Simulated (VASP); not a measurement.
# Al16N16O (a cell with a defect) in VASP: single point with PBE

Aim: the single point of Al16N16O (a cell with a defect) with PBE.

Program: VASP 6.6.1. These are calculated values, not measurements. Logs are shortened: lines on timing, memory, paths and dates and some standing lists are left out, and cuts for length are marked.

## Step 1: The cell of the first run

The cell holds a defect, 33 atoms: a = 6.260 Å, b = 6.260 Å, c = 10.036 Å, α = 90.00°, β = 90.00°, γ = 120.00°.

## Step 2: Single point, PBE

File INCAR:

```
SYSTEM = Al16N16O
PREC = Accurate ; ENCUT = 520
EDIFF = 1E-6 ; ISMEAR = -1
SIGMA = 0.01 ; LREAL = Auto
LASPH = .TRUE. ; NELM = 120
ALGO = Normal ; ISIF = 2
LWAVE = .FALSE. ; LCHARG = .FALSE.
GGA = PE ; NBANDS = 89
GGA_COMPAT = .FALSE.
```

File KPOINTS:

```
Automatic mesh
0
G
  1 1 1
  0 0 0
```

File POSCAR:

```
Al16N16O
1.0
    6.2604124029      0.0000000578      0.0000000000
   -3.1302062515      5.4216761502      0.0000000000
    0.0000000000      0.0000000000     10.0361163407
Al N O
16 16 1
Direct
    0.3365410615      0.1673684118      0.2527792819
    0.1881898355      0.3473558452      0.5088022455
    0.3429951330      0.1694785245      0.7558776330
    0.1726857094      0.3353868780      1.0003108379
    0.3260343502      0.6601826450      0.2503804360
    0.1772982505      0.8375919508      0.5030462850
    0.3455781321      0.6729585697      0.7501468356
    0.1737095716      0.8342221522      1.0010257714
    0.8717179521      0.2267809208      0.2707331496
    0.6729103109      0.3396807302      0.5102884798
    0.8450079834      0.1723519407      0.7486224930
    0.6763220626      0.3359313413      1.0017802528
    0.8358278757      0.6621279664      0.2558993648
    0.6851830664      0.8470444425      0.4943579970
    0.8449029700      0.6709990777      0.7489452104
    0.6762501049      0.8356338881      0.9858188047
    0.3416159114      0.1730499889      0.4427319810
    0.1699686927      0.3324345158      0.1890369260
    0.3402868871      0.1697539527      0.9450548485
    0.1831897021      0.3384534867      0.6957831343
    0.3444214779      0.6754157719      0.4411455550
    0.1678826931      0.8311189551      0.1919390781
    0.3374248412      0.6687770131      0.9385623826
    0.1802869245      0.8383159964      0.6918752873
    0.8581411583      0.1983631187      0.4583264912
    0.6723174936      0.3267039409      0.1929234253
    0.8407238376      0.1713337218      0.9391402615
    0.6738508699      0.3348416537      0.6967931847
    0.8427721513      0.6639747770      0.4474827501
    0.6225055975      0.7541659214      0.1655179478
    0.8437153832      0.6686857281      0.9374640073
    0.6798603868      0.8376450036      0.6896709991
   -0.2440924902     -0.0866478688      0.2830207255
```

Potentials or basis: VASP PAW PBE potentials, release 64 (Al, N, O).

Command:

```console
$ cat potpaw_PBE.64/Al/POTCAR potpaw_PBE.64/N/POTCAR potpaw_PBE.64/O/POTCAR > POTCAR
$ mpirun -np 1 vasp_gam > vasp.out
```

OUTCAR:

```text
SYSTEM = Al16N16O
   PREC = Accurate
   ENCUT = 520
   EDIFF = 1E-6
   ISMEAR = -1
   LREAL = Auto
   LASPH = .TRUE.
   NELM = 120
   ISIF = 2
   GGA = PE

 ion  position               nearest neighbor table
   1  0.337  0.167  0.253-  17 1.91  18 1.91  26 1.92  22 1.92   6 3.08   8 3.11   4 3.11  13 3.11
                             9 3.12   5 3.12  12 3.12   2 3.13   5 3.14  13 3.15  10 3.16   9 3.19
   2  0.188  0.347  0.509-  25 1.86  20 1.88  17 1.90  21 1.90   9 2.95   7 3.00  11 3.04  10 3.06
                             3 3.07   5 3.10   6 3.10  14 3.12   1 3.13  14 3.14   6 3.16  10 3.20
   3  0.343  0.169  0.756-  20 1.88  28 1.89  19 1.90  24 1.91  10 3.05   4 3.06  12 3.06   8 3.06
                             2 3.07   6 3.11   7 3.12  15 3.12  11 3.13  11 3.13  15 3.14   7 3.14
   4  0.173  0.335  0.000-  19 1.89  18 1.89  27 1.90  23 1.91   3 3.06   5 3.07  11 3.09   7 3.11
                             1 3.11  12 3.11   8 3.12  16 3.12   8 3.14  16 3.15  12 3.15   9 3.18
   5  0.326  0.660  0.250-  30 1.85  22 1.88  18 1.88  21 1.92  33 2.37   9 2.79   8 3.07   4 3.07
                            13 3.08   6 3.09   2 3.10   1 3.12  14 3.13   1 3.14  13 3.19  16 3.26
   6  0.177  0.838  0.503-  21 1.89  24 1.90  29 1.90  17 1.92  15 3.06   7 3.07   1 3.08   5 3.09
                            13 3.10   2 3.10   3 3.11  14 3.11  10 3.12  10 3.14  14 3.15   2 3.16
   7  0.346  0.673  0.750-  24 1.89  23 1.89  20 1.89  32 1.91  16 2.97   2 3.00   6 3.07   8 3.10
                             4 3.11   3 3.12  11 3.13  15 3.13  15 3.13  11 3.13   3 3.14  14 3.16
   8  0.174  0.834  0.001-  23 1.89  31 1.90  19 1.90  22 1.92   3 3.06   5 3.07  15 3.09   7 3.10
                             1 3.11  12 3.12   4 3.12  16 3.12   4 3.14  12 3.14  16 3.15  13 3.15
   9  0.872  0.227  0.271-  33 1.72  26 1.83  18 1.83  25 1.89   5 2.79  13 2.85   2 2.95  10 2.95
                            14 3.05   1 3.12  12 3.18   4 3.18   1 3.19
  10  0.673  0.340  0.510-  25 1.85  29 1.87  28 1.87  17 1.92   9 2.95  15 2.99  11 3.02   3 3.05
                             2 3.06  13 3.09   6 3.12  14 3.13   6 3.14  14 3.14   1 3.16   2 3.20
  11  0.845  0.172  0.749-  28 1.88  32 1.91  20 1.91  27 1.91  16 3.00  10 3.02   2 3.04   4 3.09
                            14 3.10  12 3.11  15 3.12   7 3.13   3 3.13   7 3.13   3 3.13  15 3.14
  12  0.676  0.336  0.002-  27 1.89  19 1.91  31 1.92  26 1.92   3 3.06  13 3.10   4 3.11  11 3.11
                             8 3.12  15 3.12   1 3.12  16 3.13  16 3.14   8 3.14   4 3.15   9 3.18
  13  0.836  0.662  0.256-  33 1.89  22 1.91  29 1.92  26 1.93  30 1.93   9 2.85  14 3.01   5 3.08
                            10 3.09   6 3.10  12 3.10   1 3.11   8 3.15   1 3.15   5 3.19  16 3.26
  14  0.685  0.847  0.494-  29 1.91  21 1.92  25 1.94  32 1.96  33 2.16  13 3.01   9 3.05  11 3.10
                             6 3.11   2 3.12  10 3.13   5 3.13  15 3.14  10 3.14   2 3.14   6 3.15
  15  0.845  0.671  0.749-  31 1.89  32 1.89  28 1.90  24 1.91  16 2.99  10 2.99   6 3.06   8 3.09
                             3 3.12  12 3.12  11 3.12   7 3.13   7 3.13  14 3.14  11 3.14   3 3.14
  16  0.676  0.836  0.986-  30 1.86  31 1.88  27 1.88  23 1.90   7 2.97  15 2.99  11 3.00   4 3.12
                             8 3.12  12 3.13  12 3.14   8 3.15   4 3.15  13 3.26   5 3.26
  17  0.342  0.173  0.443-   2 1.90   1 1.91   6 1.92  10 1.92
  18  0.170  0.332  0.189-   9 1.83   5 1.88   4 1.89   1 1.91
  19  0.340  0.170  0.945-   4 1.89   3 1.90   8 1.90  12 1.91
  20  0.183  0.338  0.696-   2 1.88   3 1.88   7 1.89  11 1.91
  21  0.344  0.675  0.441-   6 1.89   2 1.90   5 1.92  14 1.92
  22  0.168  0.831  0.192-   5 1.88  13 1.91   8 1.92   1 1.92
[... 8 lines left out ...]
  31  0.844  0.669  0.937-  16 1.88  15 1.89   8 1.90  12 1.92
  32  0.680  0.838  0.690-  15 1.89  11 1.91   7 1.91  14 1.96
  33  0.756  0.913  0.283-  30 1.50   9 1.72  13 1.89  14 2.16   5 2.37

  LATTYP: Found a hexagonal cell.
 ALAT       =     6.2604124029
 C/A-ratio  =     1.6031078617

  Lattice vectors:

 A1 = (   6.2604124029,   0.0000000578,   0.0000000000)
 A2 = (  -3.1302062515,   5.4216761502,   0.0000000000)
 A3 = (   0.0000000000,   0.0000000000,  10.0361163407)

Analysis of symmetry for initial positions (statically):
=====================================================================
 Subroutine PRICEL returns:
 Original cell was already a primitive cell.

 Routine SETGRP: Setting up the symmetry group for a
 hexagonal supercell.

 Subroutine GETGRP returns: Found  1 space group operations
 (whereof  1 operations were pure point group operations)
 out of a pool of 24 trial point group operations.

The static configuration has the point symmetry C_1 .

Analysis of symmetry for dynamics (positions and initial velocities):
=====================================================================
 Subroutine PRICEL returns:
 Original cell was already a primitive cell.

 Routine SETGRP: Setting up the symmetry group for a
 hexagonal supercell.

 Subroutine GETGRP returns: Found  1 space group operations
 (whereof  1 operations were pure point group operations)
 out of a pool of 24 trial point group operations.

[... 102 lines left out ...]
     0.159733885  0.092222403  0.000000000     1.000000000  0.000000000  0.000000000
    -0.000000002  0.184444804  0.000000000     0.000000000  1.000000000  0.000000000
     0.000000000  0.000000000  0.099640136     0.000000000  0.000000000  1.000000000

  Length of vectors
     0.184444804  0.184444804  0.099640136

  Shift w.r.t. Gamma in fractional coordinates (k-lattice)
     0.000000000  0.000000000  0.000000000

 Subroutine IBZKPT returns following result:
 ===========================================

 Found      1 irreducible k-points:

 Following reciprocal coordinates:
            Coordinates               Weight
  0.000000  0.000000  0.000000      1.000000
   k-points           NKPTS =      1   k-points in BZ     NKDIM =      1   number of bands    NBANDS=     89
   number of dos      NEDOS =    301   number of ions     NIONS =     33
   total plane-waves  NPLWV = 184320
   dimension x,y,z NGX =    48 NGY =   48 NGZ =   80
   dimension x,y,z NGXF=    96 NGYF=   96 NGZF=  160
   ions per type =              16  16   1
   NGX,Y,Z   is equivalent  to a cutoff of  12.75, 12.75, 13.25 a.u.
   NGXF,Y,Z  is equivalent  to a cutoff of  25.49, 25.49, 26.50 a.u.
 SYSTEM =  Al16N16O
   PREC   = accura    normal or accurate (medium, high low for compatibility)
   ISTART =      0    job   : 0-new  1-cont  2-samecut
   ICHARG =      2    charge: 1-file 2-atom 10-const
   ISPIN  =      1    spin polarized calculation?
   LNONCOLLINEAR =      F non collinear calculations
   LSORBIT =      F    spin-orbit coupling
   LASPH  =      T    aspherical Exc in radial PAW
   ENCUT  =  520.0 eV  38.22 Ry    6.18 a.u.  11.64 11.64 18.66*2*pi/ulx,y,z
   NELM   =    120;   NELMIN=  2; NELMDL= -5     # of ELM steps
   EDIFF  = 0.1E-05   stopping-criterion for ELM
   LREAL  =      T    real-space projection
   EDIFFG = 0.1E-04   stopping-criterion for IOM
   NSW    =      0    number of steps for IOM
   IBRION =     -1    ionic relax: 0-MD 1-quasi-New 2-CG
   NFREE  =      0    steps in history (QN), initial steepest desc. (CG)
   ISIF   =      2    stress and relaxation
   ISYM   =      2    0-nonsym 1-usesym 2-fastsym
   POTIM  = 0.5000    time-step for ionic-motion
   TEBEG  =    0.0;   TEEND  =   0.0 temperature during run
   PSTRESS=    0.0 pullay stress
   NELECT =     134.0000    total number of electrons
   NUPDOWN=      -1.0000    fix difference up-down
   EMIN   =  10.00;   EMAX   =-10.00  energy-range for DOS
   EFERMI =   0.00;   METHOD = LEGACY
   ISMEAR =    -1;   SIGMA  =   0.01  broadening in eV -4-tet -1-fermi 0-gaus
   EFERMI_NEDOS =   21; number of points for ismear=-14 and -15
   IALGO  =     38    algorithm
   IMIX   =      4    mixing-type and parameters
     AMIX     =   0.40;   BMIX     =  1.00
     AMIX_MAG =   1.60;   BMIX_MAG =  1.00
  volume/ion in A,a.u.               =      10.32        69.66
  Fermi-wavevector in a.u.,A,eV,Ry     =   1.199524  2.266772 19.576857  1.438858
  Thomas-Fermi vector in A             =   2.335385
   LORBIT       =      0    0 simple, 1 ext, 2 COOP (PROOUT), +10 PAW based schemes
   GGA     = PE    functional components
   LHFCALC =     F    Hartree Fock is set to
   AEXX    =    0.0000 exact exchange contribution
   IVDW    =     0    specifies the selected vdW correction
   LEPSILON=     F    determine dielectric tensor
   LRPA    =     F    only Hartree local field effects (RPA)
 non-spin polarized calculation
  energy-cutoff  :      520.00
  volume of cell :      340.65
 maximum number of plane-waves:      4582
 NGX is ok and might be reduce to    48

 number of electron     133.9999999 magnetization

 Free energy of the ion-electron system (eV)
  ---------------------------------------------------
  ext. energy  EPLUGINS =         0.00000000
  ---------------------------------------------------
  free energy    TOTEN  =      -232.64003198 eV

  energy without entropy =     -232.64003198  energy(sigma->0) =     -232.64003198

 E-fermi :   6.5541     XC(G=0): -10.8820

 val. band max:        6.3027993717   @ k =   0.0000   0.0000   0.0000
 cond. band min:      10.1838435535   @ k =   0.0000   0.0000   0.0000
 fundamental gap:      3.8810441818
 Fermi energy:         6.5541481278

 k-point     1 :       0.0000    0.0000    0.0000
  band No.  band energies     occupation
      1     -14.7933      2.00000
      2      -8.6869      2.00000
      3      -8.0655      2.00000
      4      -7.8018      2.00000
      5      -7.0704      2.00000
      6      -6.8878      2.00000
[... 71 lines left out ...]
     78      12.1333      0.00000
     79      12.2944      0.00000
 [bands above 79 left out]

------------------------ aborting loop because EDIFF is reached ----------------------------------------

  FORCE on cell =-STRESS in cart. coord.  units (eV):
  Direction    XX          YY          ZZ          XY          YZ          ZX
  --------------------------------------------------------------------------------------
  -------------------------------------------------------------------------------------
  Total       18.1717093     26.5678703     -4.6008951     -0.8982039      3.3043781      0.3254556
  in kB       85.4681212    124.9583032    -21.6396736     -4.2245780     15.5416852      1.5307352
  external PRESSURE =      62.9289169 kB  Pullay stress =       0.0000000 kB

 VOLUME and BASIS-vectors are now :
 -----------------------------------------------------------------------------
  energy-cutoff  :      520.00
  volume of cell :      340.65
      direct lattice vectors                 reciprocal lattice vectors
     6.260412403  0.000000058  0.000000000     0.159733885  0.092222403  0.000000000
    -3.130206252  5.421676150  0.000000000    -0.000000002  0.184444804  0.000000000
     0.000000000  0.000000000 10.036116341     0.000000000  0.000000000  0.099640136

 POSITION                                       TOTAL-FORCE (eV/Angst)
 -----------------------------------------------------------------------------------
      1.58299      0.90742      2.53692         0.019156     -0.094266     -0.436587
      0.09085      1.88325      5.10640        -0.269850     -0.015479     -0.446451
      1.61679      0.91886      7.58608         0.140546      0.006778     -0.470417
      0.03125      1.81836      0.00312        -0.039737      0.195407     -0.476469
     -0.02540      3.57930      2.51285        -0.074318     -0.190698     -0.117961
     -1.51188      4.54115      5.04863        -0.157662      0.010508     -0.461282
[... 25 lines left out ...]
      1.63420      4.54144      6.92162        -0.170904      0.180876      0.308377
      1.87331      4.95190      2.84043        -0.080386      0.273587     -1.288694
 -----------------------------------------------------------------------------------
    total drift:                                0.018216     -0.006845      0.006169

  FREE ENERGIE OF THE ION-ELECTRON SYSTEM (eV)
  ---------------------------------------------------
  free  energy   TOTEN  =      -232.6400319791 eV

  energy  without entropy=     -232.6400319791  energy(sigma->0) =     -232.64003198
```

Wall time 2.8 min (1 thread of Intel Xeon 8481C, shared host); peak memory 0.4 GiB.

What came out:

```yaml
Free_energy: -232.6400 eV
Pressure: 6.3 GPa
Largest_force: 1.320 eV/Å
Band_gap_on_the_k_mesh: 3.88 eV
```

Forces on the atoms (eV/Å):
```
Al   0.019 -0.094 -0.437
Al  -0.270 -0.015 -0.446
Al   0.141  0.007 -0.470
Al  -0.040  0.195 -0.476
Al  -0.074 -0.191 -0.118
Al  -0.158  0.011 -0.461
Al   0.084 -0.131 -0.366
Al  -0.071  0.040 -0.421
Al  -0.095  0.432 -0.017
Al   0.064  0.144 -0.435
Al   0.095 -0.042 -0.501
Al  -0.168  0.106 -0.427
Al   0.314 -0.243 -0.316
Al  -0.106  0.014 -0.282
Al   0.122 -0.129 -0.412
Al  -0.185 -0.093 -0.718
N    0.107 -0.202  0.371
N    0.027  0.134  0.670
N    0.134 -0.112  0.628
N   -0.128  0.143  0.533
N    0.353  0.009  0.034
N   -0.223  0.348  0.454
N    0.258 -0.013  0.141
N   -0.184  0.049  0.372
N    0.142  0.053  0.769
N    0.057  0.110  0.574
N    0.231 -0.285  0.472
N   -0.217  0.105  0.567
N    0.113 -0.136  0.387
N   -0.217 -0.642  1.084
N    0.124 -0.025  0.229
N   -0.171  0.181  0.308
O   -0.080  0.274 -1.289
```

Caveat: the k points lie up to 1.16 Å⁻¹ apart.
